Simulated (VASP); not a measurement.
A run of VASP 6.6.1 is set up as follows.

File INCAR:

```
SYSTEM = Ga2SeS
PREC = Accurate
ENCUT = 500
EDIFF = 1E-6
ISMEAR = 0
SIGMA = 0.05
LREAL = .FALSE.
LASPH = .TRUE.
NELM = 120
ALGO = Normal
ISIF = 2
LWAVE = .FALSE.
LCHARG = .FALSE.
NBANDS = 48
GGA_COMPAT = .FALSE.
```

The input KPOINTS:

```
Automatic mesh
0
G
  9 9 2
  0 0 0
```

The input POSCAR:

```
Ga2SeS
1.0
    3.6247067120      0.0000000000      0.0000000000
   -1.8123533560      3.1390880939      0.0000000000
    0.0000000000      0.0000000000     15.4838738876
Ga Se S
4 2 2
Direct
    0.2230444752      0.6667964623      0.3201595637
    0.7685306959      0.3163538799      0.6798404363
    0.7716692648      0.3339846220      0.8352664845
    0.2286581373      0.6666701822      0.1647335155
    0.5570461399      0.3331534289      0.3978463794
    0.4503732141      0.6816852791      0.6021536206
    0.4360126377      0.6653147148      0.9021282674
    0.5633218315      0.3333542235      0.0978717326
```

Potentials or basis: VASP PAW LDA potentials, release 64 (Ga_d, Se, S).

The run is started by

```bash
$ cat potpaw_LDA.64/Ga_d/POTCAR potpaw_LDA.64/Se/POTCAR potpaw_LDA.64/S/POTCAR > POTCAR
$ mpirun -np 1 vasp_std > vasp.out
```

**Question.** What does it give for the pressure?

**Answer.** 0.4 GPa.

**Question.** Estimate the band gap on the k mesh.

**Answer.** 1.14 eV (least direct gap 1.17 eV).

**Question.** Estimate the largest force.

**Answer.** 0.776 eV/Å.

Stress tensor (GPa, compression positive):
```
-0.23 -0.14  0.16
-0.14  0.82  0.86
 0.16  0.86  0.76
```

Caveat: the cell differs from its parent crystal (atoms displaced along a vibrational mode); an odd mesh through Γ misses points on the zone boundary, where band edges can lie.

The LDA single point behind this (8 atoms in its input) needed 7.6 min on one MPI rank of Intel Xeon Platinum 8488C (Sapphire Rapids). The host was shared with other jobs, which can slow a run.
